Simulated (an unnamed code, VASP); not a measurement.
**Pb: VASP beside the unnamed code**

```xyz
4
Lattice="3.5641 0.0000 0.0000 -1.7821 3.0866 0.0000 0.0000 0.0000 11.6203" Properties=species:S:1:pos:R:3 pbc="T T T"
Pb    0.0000    0.0000    0.0000
Pb    0.0000    2.0578    2.9051
Pb    0.0000    0.0000    5.8102
Pb    1.7821    1.0289    8.7152
```

Alike in both runs: functional PBE; k mesh 12 × 12 × 4; occupations gaussian, width 0.1 eV; no spin polarisation.

The unnamed code relaxed the structure, and its values are those at the end. VASP's run is a single point on that final structure, the one shown.

```csv
,VASP,unnamed code
version,VASP 6.6.1,unnamed code
potentials or method,"VASP PAW PBE potentials, release 64 (Pb_d)","scalar-relativistic, plane waves, PAW"
plane-wave cutoff (eV),520,420
valence electrons in the cell,56,56
```

The unnamed code gave:

- gap on the k mesh at the Fermi level (eV): none
- pressure (GPa): 0.0

Task: What did VASP give for the same quantities?

Result: gap on the k mesh at the Fermi level (eV): none; pressure (GPa): -0.1.

A gap of «none» marks a metal or a gap that the smearing closes.

Spin-orbit coupling is off throughout.

Cost of the runs:

- unnamed code: 55 s of wall time on 1 thread of an Arm Neoverse V2, started by `dft run input.yaml --threads 1 --pin off --max-ram 2560MiB --backend cpu --events-out ev --progress --plain --runs-dir out`.

Each run was timed once on a host shared with other jobs, which can slow it. The unnamed code's time covers its whole relaxation, of 5 steps. The unnamed code was a development build. These times show the scale of the cost.
